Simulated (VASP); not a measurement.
# Rh (Fm-3m) in VASP: a series of runs

The runs below take Rh through single point, with r2SCAN.

Everything below comes from runs of VASP 6.6.1. Logs are shortened: lines on timing, memory, paths and dates and some standing lists are left out, and cuts for length are marked.

## (1) The cell of the first run

Symmetry: Fm-3m, No. 225, cubic system. Conventional cell: a = 3.800 Å, b = 3.800 Å, c = 3.800 Å, α = 90.00°, β = 90.00°, γ = 90.00°. Within 3.5 Å of Rh (site symmetry m-3m) lie 12 Rh at 2.69 Å.

## (2) Single point, r2SCAN

POSCAR reads:

```
Rh
1.0
    0.0000000000      1.8999841593      1.8999841593
    1.8999841593      0.0000000000      1.8999841593
    1.8999841593      1.8999841593      0.0000000000
Rh
1
Direct
    0.0000000000      0.0000000000      0.0000000000
```

INCAR.step1 reads:

```
  PREC = Accurate
  ENCUT = 550
  ISMEAR = 0
  SIGMA = 0.1
  LREAL = F
  LASPH = T
  NELM = 120
  NBANDS = 14
  GGA = PE
  ALGO = Normal
  EDIFF = 1E-5
  LWAVE = T
  LCHARG = F
  GGA_COMPAT = F
```

INCAR.step2 reads:

```
  PREC = Accurate
  ENCUT = 550
  EDIFF = 1E-6
  ISMEAR = 0
  SIGMA = 0.1
  LREAL = F
  LASPH = T
  NELM = 120
  ALGO = Normal
  ISIF = 2
  LWAVE = F
  LCHARG = F
  METAGGA = R2SCAN
  LMIXTAU = T
  NBANDS = 14
  ISTART = 1
  GGA_COMPAT = F
```

KPOINTS reads:

```
Automatic mesh
0
Gamma
  18 18 18
```

Potentials or basis: VASP PAW PBE potentials, release 64 (Rh_pv).

Launch:

```sh
$ cat potpaw_PBE.64/Rh_pv/POTCAR > POTCAR
$ cp INCAR.step1 INCAR
$ mpirun -np 1 vasp_std > vasp.out
$ cp INCAR.step2 INCAR
$ mpirun -np 1 vasp_std > vasp.out
```

OUTCAR:

```text
PREC = Accurate
   ENCUT = 550
   EDIFF = 1E-6
   ISMEAR = 0
   LREAL = F
   LASPH = T
   NELM = 120
   ISIF = 2
   METAGGA = R2SCAN
   ISTART = 1

 ion  position               nearest neighbor table
   1  0.000  0.000  0.000-

  LATTYP: Found a face centered cubic cell.
 ALAT       =     3.7999683186

  Lattice vectors:

 A1 = (   0.0000000000,   1.8999841593,   1.8999841593)
 A2 = (   1.8999841593,   0.0000000000,   1.8999841593)
 A3 = (   1.8999841593,   1.8999841593,   0.0000000000)

Analysis of symmetry for initial positions (statically):
=====================================================================
 Subroutine PRICEL returns:
 Original cell was already a primitive cell.

 Routine SETGRP: Setting up the symmetry group for a
 face centered cubic supercell.

 Subroutine GETGRP returns: Found 48 space group operations
 (whereof 48 operations were pure point group operations)
 out of a pool of 48 trial point group operations.

The static configuration has the point symmetry O_h .

Analysis of symmetry for dynamics (positions and initial velocities):
=====================================================================
 Subroutine PRICEL returns:
 Original cell was already a primitive cell.

 Routine SETGRP: Setting up the symmetry group for a
 face centered cubic supercell.

 Subroutine GETGRP returns: Found 48 space group operations
 (whereof 48 operations were pure point group operations)
 out of a pool of 48 trial point group operations.

The dynamic configuration has the point symmetry O_h .

 Subroutine INISYM returns: Found 48 space group operations
 (whereof 48 operations are pure point group operations),
 and found     1 'primitive' translations

----------------------------------------------------------------------------------------

                                     Primitive cell

  volume of cell :      13.7177

  direct lattice vectors                    reciprocal lattice vectors
     0.000000000  1.899984159  1.899984159    -0.263160089  0.263160089  0.263160089
     1.899984159  0.000000000  1.899984159     0.263160089 -0.263160089  0.263160089
     1.899984159  1.899984159  0.000000000     0.263160089  0.263160089 -0.263160089

  length of vectors
     2.686983366  2.686983366  2.686983366     0.455806644  0.455806644  0.455806644

  position of ions in fractional coordinates (direct lattice)
     0.000000000  0.000000000  0.000000000

  ion indices of the primitive-cell ions
   primitive index   ion index
                 1           1

----------------------------------------------------------------------------------------

 KPOINTS: Automatic mesh

Automatic generation of k-mesh.
 Grid dimensions read from file:
 generate k-points for:   18   18   18

 Generating k-lattice:

  Cartesian coordinates                     Fractional coordinates (reciprocal lattice)
    -0.014620005  0.014620005  0.014620005     0.055555556  0.000000000  0.000000000
     0.014620005 -0.014620005  0.014620005     0.000000000  0.055555556  0.000000000
     0.014620005  0.014620005 -0.014620005     0.000000000  0.000000000  0.055555556

  Length of vectors
     0.025322591  0.025322591  0.025322591

  Shift w.r.t. Gamma in fractional coordinates (k-lattice)
     0.000000000  0.000000000  0.000000000

 Subroutine IBZKPT returns following result:
 ===========================================

 Found    195 irreducible k-points:

 Following reciprocal coordinates:
            Coordinates               Weight
  0.000000  0.000000  0.000000      1.000000
  0.055556  0.000000  0.000000      8.000000
  0.111111  0.000000  0.000000      8.000000
  0.166667  0.000000  0.000000      8.000000
  0.222222  0.000000  0.000000      8.000000
  0.277778  0.000000  0.000000      8.000000
[... 16 lines left out ...]
 -0.277778  0.055556  0.000000     24.000000
 -0.222222  0.055556  0.000000     24.000000
 [... further k-points ...]
   k-points           NKPTS =    195   k-points in BZ     NKDIM =    195   number of bands    NBANDS=     14
   number of dos      NEDOS =    301   number of ions     NIONS =      1
   total plane-waves  NPLWV =  13824
   dimension x,y,z NGX =    24 NGY =   24 NGZ =   24
   dimension x,y,z NGXF=    48 NGYF=   48 NGZF=   48
   ions per type =               1
   NGX,Y,Z   is equivalent  to a cutoff of  14.85, 14.85, 14.85 a.u.
   NGXF,Y,Z  is equivalent  to a cutoff of  29.70, 29.70, 29.70 a.u.
 SYSTEM =  unknown system
   PREC   = accura    normal or accurate (medium, high low for compatibility)
   ISTART =      1    job   : 0-new  1-cont  2-samecut
   ICHARG =      0    charge: 1-file 2-atom 10-const
   ISPIN  =      1    spin polarized calculation?
   LNONCOLLINEAR =      F non collinear calculations
   LSORBIT =      F    spin-orbit coupling
   LASPH  =      T    aspherical Exc in radial PAW
   ENCUT  =  550.0 eV  40.42 Ry    6.36 a.u.   5.14  5.14  5.14*2*pi/ulx,y,z
   NELM   =    120;   NELMIN=  2; NELMDL=  0     # of ELM steps
   EDIFF  = 0.1E-05   stopping-criterion for ELM
   LREAL  =      F    real-space projection
   EDIFFG = 0.1E-04   stopping-criterion for IOM
   NSW    =      0    number of steps for IOM
   IBRION =     -1    ionic relax: 0-MD 1-quasi-New 2-CG
   NFREE  =      0    steps in history (QN), initial steepest desc. (CG)
   ISIF   =      2    stress and relaxation
   ISYM   =      2    0-nonsym 1-usesym 2-fastsym
   POTIM  = 0.5000    time-step for ionic-motion
   TEBEG  =    0.0;   TEEND  =   0.0 temperature during run
   PSTRESS=    0.0 pullay stress
   NELECT =      15.0000    total number of electrons
   NUPDOWN=      -1.0000    fix difference up-down
   EMIN   =  10.00;   EMAX   =-10.00  energy-range for DOS
   EFERMI =   0.00;   METHOD = LEGACY
   ISMEAR =     0;   SIGMA  =   0.10  broadening in eV -4-tet -1-fermi 0-gaus
   EFERMI_NEDOS =   21; number of points for ismear=-14 and -15
   IALGO  =     38    algorithm
   IMIX   =      4    mixing-type and parameters
     AMIX     =   0.40;   BMIX     =  1.00
     AMIX_MAG =   1.60;   BMIX_MAG =  1.00
  volume/ion in A,a.u.               =      13.72        92.57
  Fermi-wavevector in a.u.,A,eV,Ry     =   1.686599  3.187211 38.703371  2.844617
  Thomas-Fermi vector in A             =   2.769235
   LORBIT       =      0    0 simple, 1 ext, 2 COOP (PROOUT), +10 PAW based schemes
   METAGGA = R2SCAN    functional components
   LHFCALC =     F    Hartree Fock is set to
   AEXX    =    0.0000 exact exchange contribution
   IVDW    =     0    specifies the selected vdW correction
   LEPSILON=     F    determine dielectric tensor
   LRPA    =     F    only Hartree local field effects (RPA)
 non-spin polarized calculation
 Gauss-broadening in eV      SIGMA  =   0.10
  energy-cutoff  :      550.00
  volume of cell :       13.72
 maximum number of plane-waves:       419
 NGX is ok and might be reduce to    24

 number of electron      15.0000002 magnetization

 Free energy of the ion-electron system (eV)
  ---------------------------------------------------
  ext. energy  EPLUGINS =         0.00000000
  ---------------------------------------------------
  free energy    TOTEN  =       -24.13952601 eV

  energy without entropy =      -24.13274858  energy(sigma->0) =      -24.13613730

 E-fermi :  11.7799     XC(G=0): -15.2243

 val. band max:       11.7791920643   @ k =   0.5000   0.2222   0.1111
 cond. band min:      11.7936726288   @ k =   0.5000   0.3889   0.0000
 fundamental gap:      0.0144805645
 Fermi energy:        11.7799144046

 k-point     1 :       0.0000    0.0000    0.0000
  band No.  band energies     occupation
      1     -36.0224      2.00000
      2     -36.0224      2.00000
      3     -36.0224      2.00000
      4       3.5762      2.00000
      5       8.5885      2.00000
      6       8.5885      2.00000
      7       8.5885      2.00000
      8      10.6960      2.00000
      9      10.6960      2.00000
     10      28.4887      0.00000
     11      29.1452      0.00000
     12      34.2540      0.00000
     13      34.2540      0.00000
     14      34.2540      0.00000

 k-point     2 :       0.0556    0.0000    0.0000
  band No.  band energies     occupation
      1     -36.0472      2.00000
      2     -36.0257      2.00000
      3     -36.0257      2.00000
      4       3.7070      2.00000
      5       8.5303      2.00000
      6       8.6396      2.00000
      7       8.6396      2.00000
      8      10.6677      2.00000
      9      10.6677      2.00000
     10      28.6765      0.00000
     11      29.1453      0.00000
     12      33.5353      0.00000
     13      34.4423      0.00000
     14      34.4423      0.00000

 k-point     3 :       0.1111    0.0000    0.0000
  band No.  band energies     occupation
      1     -36.1182      2.00000
      2     -36.0353      2.00000
      3     -36.0353      2.00000
      4       4.0817      2.00000
      5       8.3853      2.00000
      6       8.7725      2.00000
      7       8.7725      2.00000
      8      10.6074      2.00000
      9      10.6074      2.00000
     10      29.1453      0.00000
     11      29.1768      0.00000
     12      32.0307      0.00000
     13      34.9884      0.00000
     14      34.9884      0.00000
[... 324 lines left out ...]
 k-point    23 :      -0.2778    0.0556    0.0000
  band No.  band energies     occupation
      1     -36.5380      2.00000
      2     -36.1199      2.00000
      3     -36.0852      2.00000
      4       5.7082      2.00000
      5       8.7383      2.00000
      6       8.9157      2.00000
      7       8.9751      2.00000
      8      10.9174      2.00000
      9      11.7143      1.64687
     10      26.1827      0.00000
     11      29.1458      0.00000
     12      29.8283      0.00000
     13      35.4785      0.00000
     14      38.0598      0.00000

 k-point    24 :      -0.2222    0.0556    0.0000
  band No.  band energies     occupation
      1     -36.4056      2.00000
      2     -36.1003      2.00000
      3     -36.0659      2.00000
      4       5.4691      2.00000
      5       8.2518      2.00000
      6       8.9822      2.00000
      7       9.0347      2.00000
      8      10.5186      2.00000
      9      11.2314      2.00000
     10      28.0230      0.00000
     11      29.1464      0.00000
     12      30.2714      0.00000
     13      35.7520      0.00000
     14      37.7011      0.00000

 [... further k-points ...]

------------------------ aborting loop because EDIFF is reached ----------------------------------------

  FORCE on cell =-STRESS in cart. coord.  units (eV):
  Direction    XX          YY          ZZ          XY          YZ          ZX
  --------------------------------------------------------------------------------------
  -------------------------------------------------------------------------------------
  Total        0.0960381      0.0960381      0.0960381      0.0000000      0.0000000      0.0000000
  in kB       11.2169346     11.2169346     11.2169346      0.0000000      0.0000000      0.0000000
  external PRESSURE =      11.2169346 kB  Pullay stress =       0.0000000 kB

 VOLUME and BASIS-vectors are now :
 -----------------------------------------------------------------------------
  energy-cutoff  :      550.00
  volume of cell :       13.72
      direct lattice vectors                 reciprocal lattice vectors
     0.000000000  1.899984159  1.899984159    -0.263160089  0.263160089  0.263160089
     1.899984159  0.000000000  1.899984159     0.263160089 -0.263160089  0.263160089
     1.899984159  1.899984159  0.000000000     0.263160089  0.263160089 -0.263160089

 POSITION                                       TOTAL-FORCE (eV/Angst)
 -----------------------------------------------------------------------------------
      0.00000      0.00000      0.00000        -0.000000      0.000000     -0.000000
 -----------------------------------------------------------------------------------
    total drift:                                0.000000      0.000000     -0.000000

  FREE ENERGIE OF THE ION-ELECTRON SYSTEM (eV)
  ---------------------------------------------------
  free  energy   TOTEN  =       -24.1395260110 eV

  energy  without entropy=      -24.1327485836  energy(sigma->0) =      -24.13613730
```

Run time: 2.6 min. Hardware: 1 thread of Intel Xeon 8481C, shared host; peak memory 0.17 GiB.

What came out:

```yaml
Free_energy: -24.1395 eV
Pressure: 1.1 GPa
Band_gap_on_the_k_mesh: zero (an odd number of electrons rules out a gap without spin polarisation)
```

Caveat: an empty level that is flat over the whole mesh can mark a ghost state of the potentials, or a narrow d or f band; the PAW data sets were made with another functional, which shifts forces and pressure a little.

(Continued in part 2 of 2.)

The gap in the log of VASP goes by the Fermi energy; the results here count the filled bands.